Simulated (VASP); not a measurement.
# WS2 in VASP: relaxation of shape and atoms at fixed volume with PBE+D3(BJ)

Aim: the relaxation of shape and atoms at fixed volume of WS2 with PBE+D3(BJ).

All numbers are computed with VASP 6.6.1; they aren't measurements. Logs are shortened: lines on timing, memory, paths and dates and some standing lists are left out, and cuts for length are marked.

### Step 1. The cell of the first run

The cell holds a slab with vacuum, 3 atoms: a = 3.192 Å, b = 3.192 Å, c = 17.600 Å, α = 90.00°, β = 90.00°, γ = 120.00°.

### Step 2. Relaxation of shape and atoms at fixed volume, PBE+D3(BJ) (volume scaled by 1.06)

INCAR

```
SYSTEM = WS2
PREC = Accurate ; ENCUT = 600
EDIFF = 1E-6 ; ISMEAR = 0
SIGMA = 0.02 ; LREAL = .FALSE.
LASPH = .TRUE. ; NELM = 80
ALGO = Normal ; ISIF = 4
LWAVE = .FALSE. ; LCHARG = .FALSE.
GGA = PE ; IVDW = 12
IBRION = 2 ; NSW = 50
EDIFFG = -0.01
```

KPOINTS

```
Automatic mesh
0
G
  12 12 2
  0 0 0
```

POSCAR

```
WS2
1.0
    3.1915277889      0.0000000000      0.0000000000
   -1.5957638945      2.7639441421      0.0000000000
    0.0000000000      0.0000000000     17.5996746996
W S
1 2
Direct
    0.3333333333      0.6666666667      0.0000000000
    0.6666666667      0.3333333333      0.9096039357
    0.6666666667      0.3333333333      0.0903960643
```

Potentials or basis: VASP PAW PBE potentials, release 64 (W_sv, S).

Started as:

```bash
$ cat potpaw_PBE.64/W_sv/POTCAR potpaw_PBE.64/S/POTCAR > POTCAR
$ mpirun -np 1 vasp_std > vasp.out
```

OUTCAR:

```text
SYSTEM = WS2
   PREC = Accurate
   ENCUT = 600
   EDIFF = 1E-6
   ISMEAR = 0
   LREAL = .FALSE.
   LASPH = .TRUE.
   NELM = 80
   ISIF = 4
   GGA = PE
   IVDW = 12
   IBRION = 2
   NSW = 50
   EDIFFG = -0.01
 IVDW          = 12

 ion  position               nearest neighbor table
   1  0.333  0.667  0.000-   2 2.43   3 2.43   2 2.43   3 2.43   2 2.43   3 2.43
   2  0.667  0.333  0.910-   1 2.43   1 2.43   1 2.43
   3  0.667  0.333  0.090-   1 2.43   1 2.43   1 2.43

  LATTYP: Found a hexagonal cell.
 ALAT       =     3.1915277889
 C/A-ratio  =     5.5144983418

  Lattice vectors:

 A1 = (   3.1915277889,   0.0000000000,   0.0000000000)
 A2 = (  -1.5957638945,   2.7639441421,   0.0000000000)
 A3 = (   0.0000000000,   0.0000000000,  17.5996746996)

Analysis of symmetry for initial positions (statically):
=====================================================================
 Subroutine PRICEL returns:
 Original cell was already a primitive cell.

 Routine SETGRP: Setting up the symmetry group for a
 hexagonal supercell.

 Subroutine GETGRP returns: Found 12 space group operations
 (whereof 12 operations were pure point group operations)
 out of a pool of 24 trial point group operations.

The static configuration has the point symmetry D_3h.

Analysis of symmetry for dynamics (positions and initial velocities):
=====================================================================
 Subroutine PRICEL returns:
 Original cell was already a primitive cell.

 Routine SETGRP: Setting up the symmetry group for a
 hexagonal supercell.

 Subroutine GETGRP returns: Found 12 space group operations
 (whereof 12 operations were pure point group operations)
 out of a pool of 24 trial point group operations.

The dynamic configuration has the point symmetry D_3h.

 Subroutine INISYM returns: Found 12 space group operations
 (whereof 12 operations are pure point group operations),
 and found     1 'primitive' translations

----------------------------------------------------------------------------------------

                                     Primitive cell

  volume of cell :     155.2503

  direct lattice vectors                    reciprocal lattice vectors
     3.191527789  0.000000000  0.000000000     0.313329561  0.180900906  0.000000000
    -1.595763894  2.763944142  0.000000000     0.000000000  0.361801812  0.000000000
     0.000000000  0.000000000 17.599674700     0.000000000  0.000000000  0.056819232

  length of vectors
     3.191527789  3.191527789 17.599674700     0.361801812  0.361801812  0.056819232

  position of ions in fractional coordinates (direct lattice)
[... 68 lines left out ...]
   ions per type =               1   2
   NGX,Y,Z   is equivalent  to a cutoff of  14.59, 14.59, 13.60 a.u.
   NGXF,Y,Z  is equivalent  to a cutoff of  29.17, 29.17, 27.20 a.u.
 SYSTEM =  WS2
   PREC   = accura    normal or accurate (medium, high low for compatibility)
   ISTART =      0    job   : 0-new  1-cont  2-samecut
   ICHARG =      2    charge: 1-file 2-atom 10-const
   ISPIN  =      1    spin polarized calculation?
   LNONCOLLINEAR =      F non collinear calculations
   LSORBIT =      F    spin-orbit coupling
   LASPH  =      T    aspherical Exc in radial PAW
   ENCUT  =  600.0 eV  44.10 Ry    6.64 a.u.   6.37  6.37 35.15*2*pi/ulx,y,z
   NELM   =     80;   NELMIN=  2; NELMDL= -5     # of ELM steps
   EDIFF  = 0.1E-05   stopping-criterion for ELM
   LREAL  =      F    real-space projection
   EDIFFG = -.1E-01   stopping-criterion for IOM
   NSW    =     50    number of steps for IOM
   IBRION =      2    ionic relax: 0-MD 1-quasi-New 2-CG
   NFREE  =      1    steps in history (QN), initial steepest desc. (CG)
   ISIF   =      4    stress and relaxation
   ISYM   =      2    0-nonsym 1-usesym 2-fastsym
   POTIM  = 0.5000    time-step for ionic-motion
   TEBEG  =    0.0;   TEEND  =   0.0 temperature during run
   PSTRESS=    0.0 pullay stress
   NELECT =      26.0000    total number of electrons
   NUPDOWN=      -1.0000    fix difference up-down
   EMIN   =  10.00;   EMAX   =-10.00  energy-range for DOS
   EFERMI =   0.00;   METHOD = LEGACY
   ISMEAR =     0;   SIGMA  =   0.02  broadening in eV -4-tet -1-fermi 0-gaus
   EFERMI_NEDOS =   21; number of points for ismear=-14 and -15
   IALGO  =     38    algorithm
   IMIX   =      4    mixing-type and parameters
     AMIX     =   0.40;   BMIX     =  1.00
     AMIX_MAG =   1.60;   BMIX_MAG =  1.00
  volume/ion in A,a.u.               =      51.75       349.23
  Fermi-wavevector in a.u.,A,eV,Ry     =   0.902378  1.705247 11.079031  0.814286
  Thomas-Fermi vector in A             =   2.025574
   LORBIT       =      0    0 simple, 1 ext, 2 COOP (PROOUT), +10 PAW based schemes
   GGA     = PE    functional components
   LHFCALC =     F    Hartree Fock is set to
   AEXX    =    0.0000 exact exchange contribution
   IVDW    =    12    specifies the selected vdW correction
   LEPSILON=     F    determine dielectric tensor
   LRPA    =     F    only Hartree local field effects (RPA)
 conjugate gradient relaxation of ions
 non-spin polarized calculation
 Gauss-broadening in eV      SIGMA  =   0.02
  energy-cutoff  :      600.00
  volume of cell :      155.25
 maximum number of plane-waves:      5223
 NGX is ok and might be reduce to    28
   NGX = 13   NGY = 13   NGZ = 71

--------------------------------------- Ionic step        1  -------------------------------------------

 number of electron      26.0000002 magnetization

 Free energy of the ion-electron system (eV)
  ---------------------------------------------------
  ext. energy  EPLUGINS =         0.00000000
  ---------------------------------------------------
  free energy    TOTEN  =       -23.66686034 eV

  energy without entropy =      -23.66686034  energy(sigma->0) =      -23.66686034

------------------------ aborting loop because EDIFF is reached ----------------------------------------

 Edisp (eV)   -0.90938

 E8    (eV) :    -0.4083
[... 278 lines left out ...]
--------------------------------------- Ionic step        8  -------------------------------------------

 number of electron      25.9999999 magnetization

 Free energy of the ion-electron system (eV)
  ---------------------------------------------------
  ext. energy  EPLUGINS =         0.00000000
  ---------------------------------------------------
  free energy    TOTEN  =       -23.66781142 eV

  energy without entropy =      -23.66781142  energy(sigma->0) =      -23.66781142

 E-fermi :  -1.2314     XC(G=0):  -4.3086

 val. band max:       -1.3675965632   @ k =   0.3333   0.3333   0.5000
 cond. band min:       0.5510672571   @ k =   0.3333   0.3333   0.5000
 fundamental gap:      1.9186638203
 Fermi energy:        -1.2314016866

 k-point     1 :       0.0000    0.0000    0.0000
  band No.  band energies     occupation
      1     -75.3765      2.00000
      2     -39.6271      2.00000
      3     -39.4543      2.00000
      4     -39.4543      2.00000
      5     -16.1866      2.00000
      6     -14.5628      2.00000
[... 457 lines left out ...]
      4     -39.5174      2.00000
      5     -14.6732      2.00000
      6     -14.0055      2.00000
[... 9 lines left out ...]
     16       2.3080      0.00000
     17       3.1370      0.00000

 [... further k-points ...]

------------------------ aborting loop because EDIFF is reached ----------------------------------------

 Edisp (eV)   -0.93113

 E8    (eV) :    -0.4182
[... 26 lines left out ...]
  FREE ENERGIE OF THE ION-ELECTRON SYSTEM (eV)
  ---------------------------------------------------
  free  energy   TOTEN  =       -24.5989432246 eV

  energy  without entropy=      -24.5989432246  energy(sigma->0) =      -24.59894322

 reached required accuracy - stopping structural energy minimisation
```

CONTCAR:

```text
WS2
   1.00000000000000
     3.1605776793442537    0.0000000000044691    0.0000000000000000
    -1.5802888397177715    2.7371405609678692   -0.0000000000000000
     0.0000000000000000   -0.0000000000000000   17.9460537317111175
  W               S
     1     2
Direct
     0.3333333332999970    0.6666666667000030    0.0000000000000000
     0.6666666667000030    0.3333333332999970    0.9121925893514823
     0.6666666667000030    0.3333333332999970    0.0878074106485178

  0.00000000E+00  0.00000000E+00  0.00000000E+00
  0.00000000E+00  0.00000000E+00  0.00000000E+00
  0.00000000E+00  0.00000000E+00  0.00000000E+00
```

Wall time 5.5 min (1 thread of Intel Xeon 6975P-C (Granite Rapids), shared host); peak memory 0.42 GiB.

What came out:

```yaml
Free_energy: -24.5989 eV
Energy_gained_by_relaxing: 7.6 meV/atom
Ionic_steps: 8
Band_gap_on_the_k_mesh: 1.92 eV, direct
Dispersion_energy_per_atom: -0.310 eV
```

The path:
| step | energy change (eV) | largest force (eV/Å) | pressure (GPa) | volume (Å³) |
| --- | --- | --- | --- | --- |
| 1 | 0.0000 | 0.4977 | -1.60 | 155.25 |
| 2 | -0.0123 | 0.0252 | -0.77 | 155.25 |
| 3 | -0.0124 | 0.0160 | -0.74 | 155.25 |
| 4 | -0.0200 | 0.0005 | -0.38 | 155.25 |
| 5 | -0.0227 | 0.0174 | 0.01 | 155.25 |
| 6 | -0.0227 | 0.0164 | 0.00 | 155.25 |
| 7 | -0.0227 | 0.0127 | -0.05 | 155.25 |
| 8 | -0.0227 | 0.0006 | -0.03 | 155.25 |

Final structure:
```
W S
1.0
     3.16058    0.00000    0.00000
    -1.58029    2.73714    0.00000
     0.00000    0.00000   17.94605
W S
1 2
Direct
  0.33333 0.66667 0.00000
  0.66667 0.33333 0.91219
  0.66667 0.33333 0.08781
```

Levels at points of the mesh, in eV from the valence-band top:
| k point | band 9 | band 10 | band 11 | band 12 | band 13 | band 14 | band 15 | band 16 | band 17 |
| --- | --- | --- | --- | --- | --- | --- | --- | --- | --- |
| (0.00, 0.00, 0.00) | -2.81 | -2.20 | -1.57 | -1.57 | -0.14 | 2.93 | 2.93 | 3.07 | 3.07 |
| (0.50, 0.00, 0.00) | -4.47 | -3.40 | -2.21 | -1.22 | -0.96 | 2.95 | 3.36 | 4.06 | 4.75 |
| (0.00, 0.00, 0.50) | -2.81 | -2.20 | -1.57 | -1.57 | -0.14 | 2.93 | 2.93 | 3.07 | 3.07 |
| (0.50, 0.00, 0.50) | -4.47 | -3.40 | -2.21 | -1.22 | -0.96 | 2.95 | 3.36 | 4.06 | 4.75 |

Caveat: the cell differs from its parent crystal (volume scaled by 1.06); spin-orbit coupling is left out, which moves the levels of the heavy elements.
